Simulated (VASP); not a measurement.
Crystal: Ca.

```
Ca
1.0
     0.00000    2.79420    2.79420
     2.79420    0.00000    2.79420
     2.79420    2.79420    0.00000
Ca
1
Cartesian
  0.0000 0.0000 0.0000
```

```yaml
Program: VASP 6.6.1
Task: relaxation of cell and atoms
Functional: LDA
Potentials_or_basis: VASP PAW LDA potentials, release 64 (Ca_sv)
Cutoff: 500 eV
k_mesh: 8 × 8 × 8
Occupations: methfessel-paxton, width 0.05 eV
Spin: no spin polarisation
```

At the start: pressure -2.2 GPa; volume 43.63 Å³/atom.

Problem. How do energy, volume and symmetry change on relaxing?

Solution. Over 4 steps the energy falls by 42.5 meV/atom and the volume is 37.75 Å³/atom (-13.5 %); space group Fm-3m (No. 225, to 0.1 Å) before and after.

The path:
| step | energy change (eV) | largest force (eV/Å) | pressure (GPa) | volume (Å³) |
| --- | --- | --- | --- | --- |
| 1 | 0.0000 | 0.0000 | -2.17 | 43.63 |
| 2 | -0.0357 | 0.0000 | -0.93 | 40.01 |
| 3 | -0.0423 | 0.0000 | -0.15 | 38.08 |
| 4 | -0.0425 | 0.0000 | 0.01 | 37.75 |

Final structure:
```
Ca
1.0
     0.00000    2.66248    2.66248
     2.66248    0.00000    2.66248
     2.66248    2.66248    0.00000
Ca
1
Direct
  0.00000 0.00000 0.00000
```

The LDA cell relaxation behind this took 39 s on one MPI rank of Intel Xeon 8481C. The command was `mpirun -np 1 vasp_std > vasp.out`. The host was shared, so the time is rough.
